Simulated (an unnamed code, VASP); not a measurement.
# Two plane-wave programs on Sr2C

```
CELL_PARAMETERS angstrom
0.00000 3.36014 3.36014
3.36014 0.00000 3.36014
3.36014 3.36014 0.00000
ATOMIC_POSITIONS crystal
C 0.00000 0.00000 0.00000
Sr 0.25000 0.25000 0.25000
Sr 0.75000 0.75000 0.75000
```

Alike in both runs: task single point; functional PBE-based screened hybrid with a share of 0.1 of exact exchange and HFSCREEN = 0.1; k mesh 4 × 4 × 4; occupations fermi-dirac, width 0.02 eV; no spin polarisation.

```csv
,VASP,unnamed code
version,VASP 6.6.1,unnamed code
potentials or method,"VASP PAW PBE potentials, release 64 (C, Sr_sv)",plane waves
plane-wave cutoff (eV),520,420
valence electrons in the cell,24,24
```

```tsv
	VASP	unnamed code	unnamed code less VASP
pressure (GPa)	0.6	0.4	-0.18
```

VASP's potentials were made for PBE, not for PBE-based screened hybrid. The unnamed code's warnings: stress exchange threshold loose, stress scf threshold loose.

Time and hardware:

- unnamed code: 9.3 s of wall time on 4 threads of an Arm Neoverse N1, started by `dft run input.yaml --threads 4 --pin off --max-ram 3686MiB --backend cpu --events-out ev --progress --plain --runs-dir out`.

Each time is that of a single run on a host shared with other jobs, which can slow it. A run may also have computed things that aren't shown. The unnamed code was a development build. These times show the scale of the cost.
